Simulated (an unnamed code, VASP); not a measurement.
# AgCl: VASP beside the unnamed code

The input INCAR:

```
SYSTEM = AgCl
ALGO = Normal
EDIFF = 1E-6
ENCUT = 520
GGA = PS
ISIF = 2
ISMEAR = 0
LASPH = .TRUE.
LCHARG = .TRUE.
LELF = .TRUE.
LREAL = .FALSE.
LVHAR = .TRUE.
LWAVE = .FALSE.
NBANDS = 26
NELM = 100
PREC = Accurate
SIGMA = 0.05
```

Contents of KPOINTS:

```
k-points
0
G
  10 10 6
  0 0 0
```

The input POSCAR:

```
AgCl
1.0
    3.4087752082      0.0000000000      0.0000000000
    0.0000000000      3.3311591989      0.0000000000
    0.0000000000      0.0000000000      6.6623183978
Ag Cl
2 2
Direct
    0.0000000000      0.0000000000      0.0000000000
    0.0000000000      0.0000000000      0.5000000000
    0.5000000000      0.5000000000      0.2500000000
    0.5000000000      0.5000000000      0.7500000000
```

Input for the unnamed code:

```yaml
crystal:
  lattice:
    - [3.4087752082, 0.0, 0.0]
    - [0.0, 3.3311591989, 0.0]
    - [0.0, 0.0, 6.6623183978]
  atoms:
    - { symbol: Ag, position: [0.0, 0.0, 0.0] }
    - { symbol: Ag, position: [0.0, 0.0, 0.5] }
    - { symbol: Cl, position: [0.5, 0.5, 0.25] }
    - { symbol: Cl, position: [0.5, 0.5, 0.75] }
basis:
  ecutwfc: 420
kpoints:
  mp_grid: { grid: [10, 10, 6] }
hamiltonian:
  xc: pbesol
scf:
  occupations: { method: gaussian, width: 0.05 }
output:
  forces: true
  stress: true
  eigenvalues: true
```

Change from the starting cell: mode 1 frozen in at +0.000 Å, normal strain along x +0.0233.

Alike in both runs: task single point; functional PBEsol; k mesh 10 × 10 × 6; occupations gaussian, width 0.05 eV; no spin polarisation.

|  | VASP | unnamed code |
| --- | --- | --- |
| version | VASP 6.6.1 | unnamed code |
| potentials or method | VASP PAW PBE potentials, release 64 (Ag, Cl) | scalar-relativistic, plane waves, PAW |
| plane-wave cutoff (eV) | 520 | 420 |
| valence electrons in the cell | 36 | 52 |

The unnamed code gave:

```
gap on the k mesh at the Fermi level (eV)                     : 0.41
least direct gap on the mesh (eV)                             : 0.42
pressure (GPa)                                                : -1.4
traceless stress, the component that is largest in VASP (GPa) : -0.77
```

**Question.** Which values does VASP return?

**Answer.** gap on the k mesh at the Fermi level (eV): 0.41; least direct gap on the mesh (eV): 0.42; pressure (GPa): -1.5; traceless stress, the component that is largest in VASP (GPa): -0.77.

VASP's potentials were made for PBE, not for PBEsol. VASP's potentials hold 36 valence electrons a cell and the unnamed code's 52, so a difference there can come from the potentials and not from the codes.

How long it took:

- unnamed code: 26 s of wall time on 1 thread of an Arm Neoverse N1, started by `dft run input.yaml --threads 1 --pin off --max-ram 2048MiB --backend cpu --events-out ev --progress --plain --runs-dir out`.

Each run was timed once on a shared host, so it is rough. A time includes anything else that the run computed. The unnamed code was a development build. These times show the scale of the cost.
